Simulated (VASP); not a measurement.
A run of VASP 6.6.1:

Contents of POSCAR:

```
BaInGaH
1.0
    4.5681070000      0.0289890000     -0.0540980000
   -2.2589480000      3.8231850000      0.0319520000
   -0.0639280000      0.0066910000      5.4444080000
Ga H In Ba
1 1 1 1
Direct
    0.6441820000      0.3083200000      0.5454600000
    0.6989720000      0.3937120000      0.9323550000
    0.2825500000      0.6781920000      0.4615510000
    0.0272400000      0.0214860000      0.9989650000
```

File INCAR.step1:

```
SYSTEM = BaInGaH
ALGO = Normal
EDIFF = 1E-7
ENCUT = 520
GGA = PE
ISIF = 2
ISMEAR = -1
LASPH = .True.
LCHARG = .True.
LREAL = .False.
LWAVE = .False.
NBANDS = 26
NELM = 100
PREC = Accurate
SIGMA = 0.1
```

Contents of KPOINTS.step1:

```
Automatic mesh
0
Gamma
  5 5 4
  0 0.5 0.5
```

File INCAR.step2:

```
SYSTEM = BaInGaH
ALGO = Normal
EDIFF = 1E-7
ENCUT = 520
GGA = PE
ICHARG = 11
ISIF = 2
ISMEAR = -5
LASPH = .True.
LCHARG = .False.
LORBIT = 11
LREAL = .False.
LWAVE = .False.
NBANDS = 26
NEDOS = 2001
NELM = 100
PREC = Accurate
SIGMA = 0.1
```

Contents of KPOINTS.step2:

```
k-points
0
Gamma
  8 8 6
  0 0 0
```

Potentials or basis: VASP PAW PBE potentials, release 64 (Ga_d, H, In_d, Ba_sv).

Command:

```bash
$ cat potpaw_PBE.64/Ga_d/POTCAR potpaw_PBE.64/H/POTCAR potpaw_PBE.64/In_d/POTCAR potpaw_PBE.64/Ba_sv/POTCAR > POTCAR
$ cp INCAR.step1 INCAR
$ cp KPOINTS.step1 KPOINTS
$ mpirun -np 1 vasp_std > vasp.out
$ cp INCAR.step2 INCAR
$ cp KPOINTS.step2 KPOINTS
$ mpirun -np 1 vasp_std > vasp.out
```

Hardware: 1 thread of Intel(R) Xeon(R) Platinum 8259CL CPU @ 2.50GHz (Skylake/Cascade Lake) (shared host).

Question: Estimate the wall time of this run.

Answer: Run time: 5.2 min on 1 thread of Intel(R) Xeon(R) Platinum 8259CL CPU @ 2.50GHz (Skylake/Cascade Lake), on a shared host, peak memory 0.64 GiB. Counts: k points 196.
